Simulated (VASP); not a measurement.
# Ta2Mo2N (P1) in VASP: single point with r2SCAN

Aim: the single point of Ta2Mo2N with r2SCAN.

All numbers are computed with VASP 6.6.1; they aren't measurements. Logs are shortened: lines on timing, memory, paths and dates and some standing lists are left out, and cuts for length are marked.

## Step 1: The cell of the first run

The typed cell holds 5 atoms: a = 3.059 Å, b = 3.077 Å, c = 7.790 Å, α = 89.15°, β = 89.42°, γ = 92.62°.

## Step 2: Single point, r2SCAN

Input file POSCAR:

```
Ta2Mo2N
1.0
    3.0581270000     -0.0703000000      0.0158130000
   -0.0703000000      3.0759230000      0.0229900000
    0.0400340000      0.0582020000      7.7895860000
Mo Ta N
2 2 1
Direct
    0.9691470000      0.4872680000      0.9072920000
    0.4804330000      0.9810230000      0.0917380000
    0.0144770000      0.4877110000      0.3345560000
    0.5103040000      0.0089140000      0.6700060000
    0.4916520000      0.9837660000      0.3877730000
```

Input file INCAR.step1:

```
PREC = Accurate
ENCUT = 580
ISMEAR = -1
SIGMA = 0.0382
LREAL = False
LASPH = True
NELM = 120
NBANDS = 36
GGA = PE
ALGO = Normal
EDIFF = 1E-5
LWAVE = True
LCHARG = False
GGA_COMPAT = False
```

Input file INCAR.step2:

```
PREC = Accurate
ENCUT = 580
EDIFF = 1E-6
ISMEAR = -1
SIGMA = 0.0382
LREAL = False
LASPH = True
NELM = 120
ALGO = Normal
ISIF = 2
LWAVE = False
LCHARG = False
METAGGA = R2SCAN
LMIXTAU = True
NBANDS = 36
ISTART = 1
GGA_COMPAT = False
```

Input file KPOINTS:

```
Automatic mesh
0
Gamma
  6 6 3
  0.5 0 0
```

Potentials or basis: VASP PAW PBE potentials, release 64 (Mo_sv, Ta_pv, N).

Launch:

```console
$ cat potpaw_PBE.64/Mo_sv/POTCAR potpaw_PBE.64/Ta_pv/POTCAR potpaw_PBE.64/N/POTCAR > POTCAR
$ cp INCAR.step1 INCAR
$ mpirun -np 1 vasp_std > vasp.out
$ cp INCAR.step2 INCAR
$ mpirun -np 1 vasp_std > vasp.out
```

OUTCAR:

```text
PREC = Accurate
   ENCUT = 580
   EDIFF = 1E-6
   ISMEAR = -1
   LREAL = False
   LASPH = True
   NELM = 120
   ISIF = 2
   METAGGA = R2SCAN
   ISTART = 1

 ion  position               nearest neighbor table
   1  0.969  0.487  0.907-   2 2.53   2 2.59   2 2.61   2 2.67   4 2.74   4 2.85   4 2.89   4 2.93
                             3 3.33
   2  0.480  0.981  0.092-   5 2.31   1 2.53   1 2.59   1 2.61   1 2.67   3 2.75   3 2.88   3 2.93
                             3 2.96   4 3.29
   3  0.014  0.488  0.335-   5 2.11   5 2.21   5 2.22   5 2.30   2 2.75   2 2.88   2 2.93   2 2.96
                             4 3.31   1 3.33   4 3.39   4 3.42   4 3.47
   4  0.510  0.009  0.670-   5 2.20   1 2.74   1 2.85   1 2.89   1 2.93   2 3.29   3 3.31   3 3.39
                             3 3.42   3 3.47
   5  0.492  0.984  0.388-   3 2.11   4 2.20   3 2.21   3 2.22   3 2.30   2 2.31

  LATTYP: Found a triclinic cell.
 ALAT       =     4.2382054543
 B/A-ratio  =     0.7217620344
 C/A-ratio  =     1.8380199802
 COS(alpha) =     0.0101352475
 COS(beta)  =     0.0180767289
 COS(gamma) =     0.6885283641

  Lattice vectors:

 A1 = (  -2.9878270000,  -3.0056230000,  -0.0388030000)
 A2 = (  -3.0581270000,   0.0703000000,  -0.0158130000)
 A3 = (  -0.0400340000,  -0.0582020000,  -7.7895860000)

Analysis of symmetry for initial positions (statically):
=====================================================================
 Subroutine PRICEL returns:
 Original cell was already a primitive cell.

 Routine SETGRP: Setting up the symmetry group for a
 triclinic supercell.

 Subroutine GETGRP returns: Found  1 space group operations
 (whereof  1 operations were pure point group operations)
 out of a pool of  2 trial point group operations.

The static configuration has the point symmetry C_1 .

Analysis of symmetry for dynamics (positions and initial velocities):
=====================================================================
 Subroutine PRICEL returns:
 Original cell was already a primitive cell.

 Routine SETGRP: Setting up the symmetry group for a
 triclinic supercell.

 Subroutine GETGRP returns: Found  1 space group operations
 (whereof  1 operations were pure point group operations)
 out of a pool of  2 trial point group operations.

The dynamic configuration has the point symmetry C_1 .

 Subroutine INISYM returns: Found  1 space group operations
 (whereof  1 operations are pure point group operations),
 and found     1 'primitive' translations

----------------------------------------------------------------------------------------

                                     Primitive cell

  volume of cell :      73.2286

  direct lattice vectors                    reciprocal lattice vectors
     3.058127000 -0.070300000  0.015813000     0.327178716  0.007490632 -0.001737479
    -0.070300000  3.075923000  0.022990000     0.007490632  0.325295319 -0.002469030
     0.040034000  0.058202000  7.789586000    -0.000686286 -0.000975275  0.128387341

  length of vectors
     3.058975791  3.076812138  7.789906305     0.327269065  0.325390919  0.128392880

  position of ions in fractional coordinates (direct lattice)
     0.969147000  0.487268000  0.907292000
     0.480433000  0.981023000  0.091738000
     0.014477000  0.487711000  0.334556000
     0.510304000  0.008914000  0.670006000
     0.491652000  0.983766000  0.387773000

  ion indices of the primitive-cell ions
   primitive index   ion index
                 1           1
                 2           2
                 3           3
                 4           4
                 5           5

----------------------------------------------------------------------------------------

 KPOINTS: Automatic mesh

Automatic generation of k-mesh.
 Grid dimensions read from file:
 generate k-points for:    6    6    3

 Generating k-lattice:

  Cartesian coordinates                     Fractional coordinates (reciprocal lattice)
     0.054529786  0.001248439 -0.000289580     0.166666667  0.000000000 -0.000000000
     0.001248439  0.054215887 -0.000411505     0.000000000  0.166666667 -0.000000000
    -0.000228762 -0.000325092  0.042795780     0.000000000 -0.000000000  0.333333333

  Length of vectors
     0.054544844  0.054231820  0.042797627

  Shift w.r.t. Gamma in fractional coordinates (k-lattice)
     0.500000000  0.000000000  0.000000000

 Subroutine IBZKPT returns following result:
 ===========================================

 Found     54 irreducible k-points:

 Following reciprocal coordinates:
            Coordinates               Weight
  0.083333 -0.000000  0.000000      2.000000
  0.250000 -0.000000  0.000000      2.000000
  0.416667 -0.000000  0.000000      2.000000
  0.083333  0.166667  0.000000      2.000000
  0.250000  0.166667  0.000000      2.000000
  0.416667  0.166667  0.000000      2.000000
[... 16 lines left out ...]
 -0.250000  0.000000  0.333333      2.000000
 -0.083333  0.000000  0.333333      2.000000
 [... further k-points ...]
   k-points           NKPTS =     54   k-points in BZ     NKDIM =     54   number of bands    NBANDS=     36
   number of dos      NEDOS =    301   number of ions     NIONS =      5
   total plane-waves  NPLWV =  36864
   dimension x,y,z NGX =    24 NGY =   24 NGZ =   64
   dimension x,y,z NGXF=    48 NGYF=   48 NGZF=  128
   ions per type =               2   2   1
   NGX,Y,Z   is equivalent  to a cutoff of  13.04, 12.97, 13.66 a.u.
   NGXF,Y,Z  is equivalent  to a cutoff of  26.09, 25.94, 27.32 a.u.
 SYSTEM =  unknown system
   PREC   = accura    normal or accurate (medium, high low for compatibility)
   ISTART =      1    job   : 0-new  1-cont  2-samecut
   ICHARG =      0    charge: 1-file 2-atom 10-const
   ISPIN  =      1    spin polarized calculation?
   LNONCOLLINEAR =      F non collinear calculations
   LSORBIT =      F    spin-orbit coupling
   LASPH  =      T    aspherical Exc in radial PAW
   ENCUT  =  580.0 eV  42.63 Ry    6.53 a.u.   6.01  6.04 15.30*2*pi/ulx,y,z
   NELM   =    120;   NELMIN=  2; NELMDL=  0     # of ELM steps
   EDIFF  = 0.1E-05   stopping-criterion for ELM
   LREAL  =      F    real-space projection
[... 7 lines left out ...]
   TEBEG  =    0.0;   TEEND  =   0.0 temperature during run
   PSTRESS=    0.0 pullay stress
   NELECT =      55.0000    total number of electrons
   NUPDOWN=      -1.0000    fix difference up-down
   EMIN   =  10.00;   EMAX   =-10.00  energy-range for DOS
   EFERMI =   0.00;   METHOD = LEGACY
   ISMEAR =    -1;   SIGMA  =   0.04  broadening in eV -4-tet -1-fermi 0-gaus
   EFERMI_NEDOS =   21; number of points for ismear=-14 and -15
   IALGO  =     38    algorithm
   IMIX   =      4    mixing-type and parameters
     AMIX     =   0.40;   BMIX     =  1.00
     AMIX_MAG =   1.60;   BMIX_MAG =  1.00
  volume/ion in A,a.u.               =      14.65        98.83
  Fermi-wavevector in a.u.,A,eV,Ry     =   1.488112  2.812123 30.129783  2.214477
  Thomas-Fermi vector in A             =   2.601188
   LORBIT       =      0    0 simple, 1 ext, 2 COOP (PROOUT), +10 PAW based schemes
   METAGGA = R2SCAN    functional components
   LHFCALC =     F    Hartree Fock is set to
   AEXX    =    0.0000 exact exchange contribution
   IVDW    =     0    specifies the selected vdW correction
   LEPSILON=     F    determine dielectric tensor
   LRPA    =     F    only Hartree local field effects (RPA)
 non-spin polarized calculation
  energy-cutoff  :      580.00
  volume of cell :       73.23
 maximum number of plane-waves:      2344
   NGX = 13   NGY = 13   NGZ = 31

 number of electron      54.9999999 magnetization

 Free energy of the ion-electron system (eV)
  ---------------------------------------------------
  ext. energy  EPLUGINS =         0.00000000
  ---------------------------------------------------
  free energy    TOTEN  =      -160.23170804 eV

  energy without entropy =     -160.21520782  energy(sigma->0) =     -160.22345793

 E-fermi :   9.3240     XC(G=0): -14.0755

 val. band max:        9.3198231460   @ k =   0.0833   0.3333   0.3333
 cond. band min:       9.3311806381   @ k =   0.4167  -0.0000   0.0000
 fundamental gap:      0.0113574921
 Fermi energy:         9.3240073216

 k-point     1 :       0.0833   -0.0000    0.0000
  band No.  band energies     occupation
      1     -53.6135      2.00000
      2     -53.1663      2.00000
      3     -27.5121      2.00000
      4     -27.3545      2.00000
      5     -27.3127      2.00000
      6     -27.1415      2.00000
[... 28 lines left out ...]
     35      11.8777      0.00000
     36      12.7704      0.00000

 k-point     2 :       0.2500   -0.0000    0.0000
  band No.  band energies     occupation
      1     -53.5497      2.00000
      2     -53.2020      2.00000
      3     -27.6787      2.00000
      4     -27.5119      2.00000
      5     -27.2828      2.00000
      6     -27.2461      2.00000
[... 28 lines left out ...]
     35      12.6303      0.00000
     36      12.7362      0.00000

 k-point     3 :       0.4167   -0.0000    0.0000
  band No.  band energies     occupation
      1     -53.4631      2.00000
      2     -53.2604      2.00000
      3     -27.9136      2.00000
      4     -27.6378      2.00000
      5     -27.3987      2.00000
      6     -27.2247      2.00000
[... 28 lines left out ...]
     35      12.5537      0.00000
     36      13.1191      0.00000
[... 742 lines left out ...]
 k-point    23 :      -0.2500    0.0000    0.3333
  band No.  band energies     occupation
      1     -53.5497      2.00000
      2     -53.2020      2.00000
      3     -27.6818      2.00000
      4     -27.5256      2.00000
      5     -27.2837      2.00000
      6     -27.2414      2.00000
[... 28 lines left out ...]
     35      12.3464      0.00000
     36      12.8131      0.00000

 k-point    24 :      -0.0833    0.0000    0.3333
  band No.  band energies     occupation
      1     -53.6135      2.00000
      2     -53.1663      2.00000
      3     -27.5085      2.00000
      4     -27.3653      2.00000
      5     -27.3140      2.00000
      6     -27.1580      2.00000
[... 28 lines left out ...]
     35      12.3584      0.00000
     36      12.7936      0.00000

 [... further k-points ...]

------------------------ aborting loop because EDIFF is reached ----------------------------------------

  FORCE on cell =-STRESS in cart. coord.  units (eV):
  Direction    XX          YY          ZZ          XY          YZ          ZX
  --------------------------------------------------------------------------------------
  -------------------------------------------------------------------------------------
  Total        2.2246790      0.7180494     -2.6262519      2.7534906     -0.2001824     -0.7232552
  in kB       48.6740404     15.7102965    -57.4601055     60.2439775     -4.3798164    -15.8241950
  external PRESSURE =       2.3080771 kB  Pullay stress =       0.0000000 kB

 VOLUME and BASIS-vectors are now :
 -----------------------------------------------------------------------------
  energy-cutoff  :      580.00
  volume of cell :       73.23
      direct lattice vectors                 reciprocal lattice vectors
     3.058127000 -0.070300000  0.015813000     0.327178716  0.007490632 -0.001737479
    -0.070300000  3.075923000  0.022990000     0.007490632  0.325295319 -0.002469030
     0.040034000  0.058202000  7.789586000    -0.000686286 -0.000975275  0.128387341

 POSITION                                       TOTAL-FORCE (eV/Angst)
 -----------------------------------------------------------------------------------
      2.96584      1.48347      7.09396         0.476168      0.259829     -0.556693
      1.40393      2.98912      0.74475         0.159358      0.213479      0.861555
      0.02338      1.51862      2.61749        -0.897315     -0.359530      1.199548
      1.58677      0.03054      5.22734        -0.283405     -0.329408     -1.129059
      1.44990      3.01399      3.05098         0.545193      0.215629     -0.375351
 -----------------------------------------------------------------------------------
    total drift:                                0.000367      0.000354     -0.003919

  FREE ENERGIE OF THE ION-ELECTRON SYSTEM (eV)
  ---------------------------------------------------
  free  energy   TOTEN  =      -160.2317080419 eV

  energy  without entropy=     -160.2152078160  energy(sigma->0) =     -160.22345793
```

Wall time 11 min (1 thread of Intel Xeon 8259CL, shared host); peak memory 0.3 GiB.

Results:

* Free energy: -160.2317 eV
* Pressure: 0.2 GPa
* Largest force: 1.541 eV/Å
* Band gap on the k mesh: zero (an odd number of electrons rules out a gap without spin polarisation)

Forces in eV/Å, atoms in the order of the input:
```
Mo   0.476  0.260 -0.557
Mo   0.159  0.213  0.862
Ta  -0.897 -0.360  1.200
Ta  -0.283 -0.329 -1.129
N    0.545  0.216 -0.375
```

Caveat: the stress differs along the axes, from -6 to 5 GPa; the PAW data sets were made with another functional, which shifts forces and pressure a little; spin-orbit coupling is left out, which moves the levels of the heavy elements.
